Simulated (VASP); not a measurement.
# Ta5Si (P6/mmm) in VASP: a series of runs

The runs below take Ta5Si through single point, with PBE.

All numbers are computed with VASP 6.6.1; they aren't measurements. Logs are shortened: lines on timing, memory, paths and dates and some standing lists are left out, and cuts for length are marked.

**1. The cell of the first run**

The structure is hexagonal, space group P6/mmm (No. 191). The conventional cell has a = 4.758 Å, b = 4.758 Å, c = 5.431 Å, α = 90.00°, β = 90.00°, γ = 120.00°. Within 3.5 Å of Ta (site symmetry 3m) lie 8 Ta at 2.66 to 3.05 Å and 3 Si at 3.08 Å. Ta (site symmetry 6/mmm) has 2 Si at 2.72 Å and 12 Ta at 3.05 Å within 3.6 Å. Si (site symmetry 6/mmm) has 14 Ta at 2.72 to 3.08 Å within 3.6 Å.

The cell was generated, and may not be a known phase.

**2. Single point, PBE**

Input file INCAR:

```
  ALGO = Normal
  EDIFF = 1E-6
  ENCUT = 500
  GGA = PE
  GGA_COMPAT = F
  ISIF = 2
  ISMEAR = 0
  LASPH = T
  LCHARG = T
  LELF = T
  LREAL = F
  LVHAR = T
  LWAVE = F
  NBANDS = 38
  NELM = 120
  PREC = Accurate
  SIGMA = 0.2
```

Input file KPOINTS:

```
k-points
0
Gamma
  4 4 3
```

Input file POSCAR:

```
Ta5Si
1.0
    4.7577302022     -0.0000000032      0.0000000000
   -2.3788650984      4.1203152210      0.0000000000
    0.0000000000      0.0000000000      5.4314964958
Ta Si
5 1
Direct
    0.3333333333      0.6666666667      0.7445975607
    0.6666666667      0.3333333333      0.7445975607
    0.6666666667      0.3333333333      0.2554024393
    0.3333333333      0.6666666667      0.2554024393
    0.0000000000      0.0000000000      0.5000000000
    0.0000000000      0.0000000000      0.0000000000
```

Potentials or basis: VASP PAW PBE potentials, release 64 (Ta_pv, Si).

On the command line:

```bash
$ cat potpaw_PBE.64/Ta_pv/POTCAR potpaw_PBE.64/Si/POTCAR > POTCAR
$ mpirun -np 1 vasp_std > vasp.out
```

OUTCAR:

```text
EDIFF = 1E-6
   ENCUT = 500
   GGA = PE
   ISIF = 2
   ISMEAR = 0
   LASPH = T
   LREAL = F
   NELM = 120
   PREC = Accurate

 ion  position               nearest neighbor table
   1  0.333  0.667  0.745-   4 2.66   2 2.75   2 2.75   2 2.75   4 2.77   5 3.05   5 3.05   5 3.05
                             6 3.08   6 3.08   6 3.08
   2  0.667  0.333  0.745-   3 2.66   1 2.75   1 2.75   1 2.75   3 2.77   5 3.05   5 3.05   5 3.05
                             6 3.08   6 3.08   6 3.08
   3  0.667  0.333  0.255-   2 2.66   4 2.75   4 2.75   4 2.75   2 2.77   5 3.05   5 3.05   5 3.05
                             6 3.08   6 3.08   6 3.08
   4  0.333  0.667  0.255-   1 2.66   3 2.75   3 2.75   3 2.75   1 2.77   5 3.05   5 3.05   5 3.05
                             6 3.08   6 3.08   6 3.08
   5  0.000  0.000  0.500-   6 2.72   6 2.72   3 3.05   4 3.05   1 3.05   2 3.05   1 3.05   4 3.05
                             2 3.05   3 3.05   2 3.05   3 3.05   1 3.05   4 3.05
   6  0.000  0.000  0.000-   5 2.72   5 2.72   3 3.08   4 3.08   1 3.08   2 3.08   1 3.08   4 3.08
                             2 3.08   3 3.08   2 3.08   3 3.08   1 3.08   4 3.08

  LATTYP: Found a hexagonal cell.
 ALAT       =     4.7577302022
 C/A-ratio  =     1.1416150696

  Lattice vectors:

 A1 = (   4.7577302022,  -0.0000000032,   0.0000000000)
 A2 = (  -2.3788650984,   4.1203152210,   0.0000000000)
 A3 = (   0.0000000000,   0.0000000000,   5.4314964958)

Analysis of symmetry for initial positions (statically):
=====================================================================
 Subroutine PRICEL returns:
 Original cell was already a primitive cell.

 Routine SETGRP: Setting up the symmetry group for a
 hexagonal supercell.

 Subroutine GETGRP returns: Found 24 space group operations
 (whereof 24 operations were pure point group operations)
 out of a pool of 24 trial point group operations.

The static configuration has the point symmetry D_6h.

Analysis of symmetry for dynamics (positions and initial velocities):
=====================================================================
 Subroutine PRICEL returns:
 Original cell was already a primitive cell.

 Routine SETGRP: Setting up the symmetry group for a
 hexagonal supercell.

 Subroutine GETGRP returns: Found 24 space group operations
 (whereof 24 operations were pure point group operations)
 out of a pool of 24 trial point group operations.

The dynamic configuration has the point symmetry D_6h.

 Subroutine INISYM returns: Found 24 space group operations
 (whereof 24 operations are pure point group operations),
 and found     1 'primitive' translations

----------------------------------------------------------------------------------------

                                     Primitive cell

  volume of cell :     106.4755

  direct lattice vectors                    reciprocal lattice vectors
     4.757730202 -0.000000003  0.000000000     0.210184260  0.121349939  0.000000000
    -2.378865098  4.120315221  0.000000000     0.000000000  0.242699878  0.000000000
     0.000000000  0.000000000  5.431496496     0.000000000  0.000000000  0.184111322

  length of vectors
     4.757730202  4.757730202  5.431496496     0.242699878  0.242699878  0.184111322

  position of ions in fractional coordinates (direct lattice)
     0.333333333  0.666666667  0.744597561
     0.666666667  0.333333333  0.744597561
     0.666666667  0.333333333  0.255402439
     0.333333333  0.666666667  0.255402439
     0.000000000  0.000000000  0.500000000
     0.000000000  0.000000000  0.000000000

  ion indices of the primitive-cell ions
   primitive index   ion index
                 1           1
                 2           2
                 3           3
                 4           4
                 5           5
                 6           6

----------------------------------------------------------------------------------------

 KPOINTS: k-points

Automatic generation of k-mesh.
 Grid dimensions read from file:
 generate k-points for:    4    4    3

 Generating k-lattice:

  Cartesian coordinates                     Fractional coordinates (reciprocal lattice)
     0.052546065  0.030337485  0.000000000     0.250000000  0.000000000  0.000000000
     0.000000000  0.060674969  0.000000000     0.000000000  0.250000000  0.000000000
     0.000000000  0.000000000  0.061370441     0.000000000  0.000000000  0.333333333

  Length of vectors
     0.060674969  0.060674969  0.061370441

  Shift w.r.t. Gamma in fractional coordinates (k-lattice)
     0.000000000  0.000000000  0.000000000

 Subroutine IBZKPT returns following result:
 ===========================================

 Found      8 irreducible k-points:

 Following reciprocal coordinates:
            Coordinates               Weight
  0.000000  0.000000  0.000000      1.000000
  0.250000 -0.000000  0.000000      6.000000
  0.500000 -0.000000  0.000000      3.000000
  0.250000  0.250000  0.000000      6.000000
  0.000000  0.000000  0.333333      2.000000
  0.250000 -0.000000  0.333333     12.000000
  0.500000 -0.000000  0.333333      6.000000
  0.250000  0.250000  0.333333     12.000000
   k-points           NKPTS =      8   k-points in BZ     NKDIM =      8   number of bands    NBANDS=     38
   number of dos      NEDOS =    301   number of ions     NIONS =      6
   total plane-waves  NPLWV =  51840
   dimension x,y,z NGX =    36 NGY =   36 NGZ =   40
   dimension x,y,z NGXF=    72 NGYF=   72 NGZF=   80
   ions per type =               5   1
   NGX,Y,Z   is equivalent  to a cutoff of  12.58, 12.58, 12.24 a.u.
   NGXF,Y,Z  is equivalent  to a cutoff of  25.16, 25.16, 24.49 a.u.
 SYSTEM =  unknown system
   PREC   = accura    normal or accurate (medium, high low for compatibility)
   ISTART =      0    job   : 0-new  1-cont  2-samecut
   ICHARG =      2    charge: 1-file 2-atom 10-const
   ISPIN  =      1    spin polarized calculation?
   LNONCOLLINEAR =      F non collinear calculations
   LSORBIT =      F    spin-orbit coupling
   LASPH  =      T    aspherical Exc in radial PAW
   ENCUT  =  500.0 eV  36.75 Ry    6.06 a.u.   8.67  8.67  9.90*2*pi/ulx,y,z
   NELM   =    120;   NELMIN=  2; NELMDL= -5     # of ELM steps
   EDIFF  = 0.1E-05   stopping-criterion for ELM
   LREAL  =      F    real-space projection
[... 7 lines left out ...]
   TEBEG  =    0.0;   TEEND  =   0.0 temperature during run
   PSTRESS=    0.0 pullay stress
   NELECT =      59.0000    total number of electrons
   NUPDOWN=      -1.0000    fix difference up-down
   EMIN   =  10.00;   EMAX   =-10.00  energy-range for DOS
   EFERMI =   0.00;   METHOD = LEGACY
   ISMEAR =     0;   SIGMA  =   0.20  broadening in eV -4-tet -1-fermi 0-gaus
   EFERMI_NEDOS =   21; number of points for ismear=-14 and -15
   IALGO  =     38    algorithm
   IMIX   =      4    mixing-type and parameters
     AMIX     =   0.40;   BMIX     =  1.00
     AMIX_MAG =   1.60;   BMIX_MAG =  1.00
  volume/ion in A,a.u.               =      17.75       119.76
  Fermi-wavevector in a.u.,A,eV,Ry     =   1.344649  2.541018 24.600433  1.808081
  Thomas-Fermi vector in A             =   2.472626
   LORBIT       =      0    0 simple, 1 ext, 2 COOP (PROOUT), +10 PAW based schemes
   GGA     = PE    functional components
   LHFCALC =     F    Hartree Fock is set to
   AEXX    =    0.0000 exact exchange contribution
   IVDW    =     0    specifies the selected vdW correction
   LEPSILON=     F    determine dielectric tensor
   LRPA    =     F    only Hartree local field effects (RPA)
 non-spin polarized calculation
 Gauss-broadening in eV      SIGMA  =   0.20
  energy-cutoff  :      500.00
  volume of cell :      106.48
 maximum number of plane-waves:      2714
 NGX is ok and might be reduce to    36

 number of electron      58.9999994 magnetization

 Free energy of the ion-electron system (eV)
  ---------------------------------------------------
  ext. energy  EPLUGINS =         0.00000000
  ---------------------------------------------------
  free energy    TOTEN  =       -63.67866268 eV

  energy without entropy =      -63.58761329  energy(sigma->0) =      -63.63313799

 E-fermi :   6.4534     XC(G=0): -12.2979

 val. band max:        6.3453134621   @ k =   0.2500  -0.0000   0.0000
 cond. band min:       6.5673053979   @ k =   0.2500  -0.0000   0.3333
 fundamental gap:      0.2219919358
 Fermi energy:         6.4534486520

 k-point     1 :       0.0000    0.0000    0.0000
  band No.  band energies     occupation
      1     -28.3335      2.00000
      2     -28.1239      2.00000
      3     -28.1239      2.00000
      4     -28.0913      2.00000
      5     -28.0524      2.00000
      6     -27.9543      2.00000
[... 30 lines left out ...]
     37       9.5117      0.00000
     38       9.5118      0.00000

 k-point     2 :       0.2500   -0.0000    0.0000
  band No.  band energies     occupation
      1     -28.3403      2.00000
      2     -28.2508      2.00000
      3     -28.1345      2.00000
      4     -28.1079      2.00000
      5     -28.0943      2.00000
      6     -27.9868      2.00000
[... 30 lines left out ...]
     37       9.1568      0.00000
     38       9.9602      0.00000

 k-point     3 :       0.5000   -0.0000    0.0000
  band No.  band energies     occupation
      1     -28.3266      2.00000
      2     -28.3235      2.00000
      3     -28.1730      2.00000
      4     -28.1453      2.00000
      5     -28.0166      2.00000
      6     -27.9459      2.00000
[... 30 lines left out ...]
     37       9.1515      0.00000
[... 125 lines left out ...]
 k-point     7 :       0.5000   -0.0000    0.3333
  band No.  band energies     occupation
      1     -28.2902      2.00000
      2     -28.1595      2.00000
      3     -28.1001      2.00000
      4     -28.0679      2.00000
      5     -27.9055      2.00000
      6     -27.8886      2.00000
[... 30 lines left out ...]
     37       9.3689      0.00000
     38       9.6420      0.00000

 k-point     8 :       0.2500    0.2500    0.3333
  band No.  band energies     occupation
      1     -28.2518      2.00000
      2     -28.2058      2.00000
      3     -28.0997      2.00000
      4     -28.0422      2.00000
      5     -27.9081      2.00000
      6     -27.8852      2.00000
[... 30 lines left out ...]
     37       9.2937      0.00000
     38       9.6355      0.00000

------------------------ aborting loop because EDIFF is reached ----------------------------------------

  FORCE on cell =-STRESS in cart. coord.  units (eV):
  Direction    XX          YY          ZZ          XY          YZ          ZX
  --------------------------------------------------------------------------------------
  -------------------------------------------------------------------------------------
  Total        0.1362902      0.1362902      0.0795903     -0.0000000      0.0000000     -0.0000000
  in kB        2.0508105      2.0508105      1.1976258     -0.0000000      0.0000000     -0.0000000
  external PRESSURE =       1.7664156 kB  Pullay stress =       0.0000000 kB

 VOLUME and BASIS-vectors are now :
 -----------------------------------------------------------------------------
  energy-cutoff  :      500.00
  volume of cell :      106.48
      direct lattice vectors                 reciprocal lattice vectors
     4.757730202 -0.000000003  0.000000000     0.210184260  0.121349939  0.000000000
    -2.378865098  4.120315221  0.000000000     0.000000000  0.242699878  0.000000000
     0.000000000  0.000000000  5.431496496     0.000000000  0.000000000  0.184111322

 POSITION                                       TOTAL-FORCE (eV/Angst)
 -----------------------------------------------------------------------------------
      0.00000      2.74688      4.04428        -0.000000      0.000000     -0.005675
      2.37887      1.37344      4.04428         0.000000     -0.000000     -0.005675
      2.37887      1.37344      1.38722         0.000000     -0.000000      0.005675
      0.00000      2.74688      1.38722        -0.000000      0.000000      0.005675
      0.00000      0.00000      2.71575         0.000000     -0.000000      0.000000
      0.00000      0.00000      0.00000         0.000000     -0.000000      0.000000
 -----------------------------------------------------------------------------------
    total drift:                               -0.000000     -0.000000      0.000000

  FREE ENERGIE OF THE ION-ELECTRON SYSTEM (eV)
  ---------------------------------------------------
  free  energy   TOTEN  =       -63.6786626835 eV

  energy  without entropy=      -63.5876132950  energy(sigma->0) =      -63.63313799
```

Wall time 42 s (1 thread of Intel Xeon 8481C, shared host); peak memory 0.22 GiB.

Results:

* Free energy: -63.6787 eV
* Pressure: 0.2 GPa
* Largest force: 0.006 eV/Å
* Band gap on the k mesh: zero (an odd number of electrons rules out a gap without spin polarisation)

Forces on the atoms (eV/Å):
```
Ta   0.000  0.000 -0.006
Ta   0.000  0.000 -0.006
Ta   0.000  0.000  0.006
Ta   0.000  0.000  0.006
Ta   0.000  0.000  0.000
Si   0.000  0.000  0.000
```

Stress tensor (GPa, compression positive):
```
0.21 0.00 0.00
0.00 0.21 0.00
0.00 0.00 0.12
```

Levels at points of the mesh, in eV from the Fermi level:
```tsv
k point	band 28	band 29	band 30	band 31	band 32	band 33
(0.00, 0.00, 0.00)	-0.93	-0.38	-0.38	1.05	1.18	1.18
(0.50, 0.00, 0.00)	-1.01	-0.78	-0.70	0.88	1.13	1.31
```

Caveat: the k points lie up to 0.39 Å⁻¹ apart, too coarse for converged energies and pressures of a metal; spin-orbit coupling is left out, which moves the levels of the heavy elements.

[end of part 1 of 3]

The gap in the log of VASP goes by the Fermi energy; the results here count the filled bands.